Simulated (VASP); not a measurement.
Wanted: the native input for a VASP 6.6.1 run.

* Task: relaxation of cell and atoms
* Functional: PBE
* Potentials or basis: VASP PAW PBE potentials, release 64 (Hg)
* Cutoff: 500 eV
* k mesh: 12 × 12 × 12
* Occupations: fermi-dirac, width 0.1 eV
* Spin: no spin polarisation
* Dipole correction: no
* Second try: crashed
* Further INCAR settings: ALGO = All; EDIFF = 1e-07; IBRION = 2; EDIFFG = -0.01; NSW = 80; ISIF = 3

The structure of Hg lies in POSCAR:

```
Hg
1.0
    0.0000000000      2.2595506664      2.2595506664
    2.2595506664      0.0000000000      2.2595506664
    2.2595506664      2.2595506664      0.0000000000
Hg
1
Direct
    0.0000000000      0.0000000000      0.0000000000
```

These files were run (other wordings do the same):

INCAR

```
SYSTEM = Hg
ALGO = All
EDIFF = 1E-7
EDIFFG = -0.01
ENCUT = 500
GGA = PE
GGA_COMPAT = .False.
IBRION = 2
ISEARCH = 1
ISIF = 3
ISMEAR = -1
KPAR = 4
LASPH = .True.
LCHARG = .False.
LREAL = .False.
LWAVE = .False.
NELM = 300
NELMIN = 4
NSW = 80
PREC = Accurate
SIGMA = 0.1
```

KPOINTS

```
k-points
0
Gamma
  12 12 12
  0 0 0
```

Potentials or basis: VASP PAW PBE potentials, release 64 (Hg).

The run is started by

```sh
$ cat potpaw_PBE.64/Hg/POTCAR > POTCAR
$ mpirun -np 4 vasp_std > vasp.out
```

Results of the run:

* Relaxed volume: 32.11 Å³/atom
* Relaxed cell: a = 3.568 Å, b = 3.568 Å, c = 3.568 Å, α = 60.00°, β = 60.00°, γ = 60.00°
* Space group after relaxing (to 0.1 Å): Fm-3m (No. 225)
* Energy gained by relaxing: 89.2 meV/atom
* Ionic steps: 6
* Pressure after relaxing: 0.0 GPa

Caveat: the volume moved by over 15 % at a fixed basis, so the end points are rough.

Run time: 27 s on 4 MPI ranks on Intel(R) Xeon(R) Platinum 8559C (Emerald Rapids) (shared host), peak memory 0.15 GiB a rank.
